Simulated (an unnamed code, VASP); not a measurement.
**SnO2: VASP beside the unnamed code**

The input INCAR:

```
PREC = Accurate
ENCUT = 520
EDIFF = 1E-6
ISMEAR = 0
SIGMA = 0.05
LREAL = F
LASPH = T
NELM = 80
ALGO = Normal
ISIF = 2
LWAVE = F
LCHARG = F
IBRION = 2
NSW = 50
EDIFFG = -0.01
KPAR = 2
```

Contents of KPOINTS:

```
regular mesh
0
Gamma
  6 6 10
```

Contents of POSCAR:

```
SnO2
1.0
    4.9595277989      0.0000000000      0.0000000000
    0.0000000000      4.9600539881      0.0000000000
    0.0000000000      0.0000000000      3.3505524136
Sn O
2 4
Direct
    0.5000000000      0.5000000000      0.5000000000
    0.0000000000      0.0000000000      0.0000000000
    0.3059920358      0.3061675029      0.0000000000
    0.8059920358      0.1938324971      0.5000000000
    0.1940079642      0.8061675029      0.5000000000
    0.6940079642      0.6938324971      0.0000000000
```

Input for the unnamed code:

```yaml
crystal:
  lattice:
    - [4.9595277989, 0.0, 0.0]
    - [0.0, 4.9600539881, 0.0]
    - [0.0, 0.0, 3.3505524136]
  atoms:
    - { symbol: Sn, position: [0.5, 0.5, 0.5] }
    - { symbol: Sn, position: [0.0, 0.0, 0.0] }
    - { symbol: O, position: [0.3059920358, 0.3061675029, 0.0] }
    - { symbol: O, position: [0.8059920358, 0.1938324971, 0.5] }
    - { symbol: O, position: [0.1940079642, 0.8061675029, 0.5] }
    - { symbol: O, position: [0.6940079642, 0.6938324971, 0.0] }
basis:
  ecutwfc: 520.0
kpoints:
  mp_grid: { grid: [6, 6, 10] }
hamiltonian:
  xc: lda
  pseudopotentials: { kind: paw, paw: { folder: soft_1 } }
scf:
  occupations: { method: gaussian, width: 0.05 }
output:
  forces: true
  stress: true
  eigenvalues: true
  write_density: true
  write_potential: true
  elf: true
  volumetric_format: npy
relax:
  adjacent_minimum: "off"
  f_tol: 0.01
  max_steps: 30
```

Change from the starting cell: volume 13.737 Å^3 an atom, stretch along a over the lengths across it, relative to the relaxed cell 1.0000.

Alike in both runs: task relaxation of the atoms; functional LDA; k mesh 6 × 6 × 10; occupations gaussian, width 0.05 eV; no spin polarisation.

```csv
,VASP,unnamed code
version,VASP 6.6.1,unnamed code
potentials or method,"VASP PAW LDA potentials, release 64 (Sn_d, O)","scalar-relativistic, plane waves, PAW"
plane-wave cutoff (eV),520,520
valence electrons in the cell,52,52
```

```csv
,VASP,unnamed code,unnamed code less VASP
"gap on the k mesh at the Fermi level, each at its own relaxed structure (eV)",0.07,0.07,-0.001
```

The unnamed code warns that its potentials were made for another functional, while VASP's fit it. LDA's correlation is that of Perdew and Zunger in VASP and of Perdew and Wang (1992) in the unnamed code. The unnamed code's warnings: stress scf threshold loose.

How long it took:

|  | VASP | unnamed code |
| --- | --- | --- |
| wall time | not given | 76 s |
| run on | 2 cores (one MPI rank each) | 2 threads |
| processor | Intel Xeon Platinum 8488C (Sapphire Rapids) | Arm Neoverse N1 |
| launch command | `mpirun -np 2 vasp_std > vasp.out` | `dft run input.yaml --threads 2 --pin off --max-ram 4096MiB --backend cpu --events-out ev --progress --plain --runs-dir out` |

Each time is that of a single run on a shared host, so it is rough. The unnamed code's time covers its whole relaxation, of 4 steps. The unnamed code was a development build. These times show the scale of the cost.
